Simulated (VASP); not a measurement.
HfS2, 3 atoms in the cell. The cell holds a slab with vacuum, 3 atoms: a = 3.722 Å, b = 3.667 Å, c = 30.430 Å, α = 90.00°, β = 90.00°, γ = 120.49°.  This cell differs from its parent crystal: uniaxial x strain +2.0%.

* Program: VASP 6.6.1
* Task: single point
* Functional: HSE06
* Potentials or basis: VASP PAW PBE potentials, release 64 (Hf_pv, S)
* Cutoff: 400 eV
* k mesh: 6 × 6 × 1
* Occupations: gaussian, width 0.01 eV
* Spin: no spin polarisation
* Dipole correction: yes
* Grid for exact exchange (PRECFOCK): Normal
* Further INCAR settings: ALGO = Normal; EDIFF = 1e-06; NBANDS = 18
* Share of exact exchange: 0.25
* Screening parameter: 0.2079 1/Å

Potentials or basis: VASP PAW PBE potentials, release 64 (Hf_pv, S).

Command:

```sh
$ cat potpaw_PBE.64/Hf_pv/POTCAR potpaw_PBE.64/S/POTCAR > POTCAR
$ cp INCAR.step1 INCAR
$ mpirun -np 1 vasp_std > vasp.out
$ cp INCAR.step2 INCAR
$ mpirun -np 1 vasp_std > vasp.out
```

Hardware: 1 thread of Intel Xeon 8259CL (shared host).

Question: Estimate the wall time of this run.

Answer: Run time: 86 min on 1 thread of Intel Xeon 8259CL, on a shared host, peak memory 0.51 GiB. Counts: k points 13.
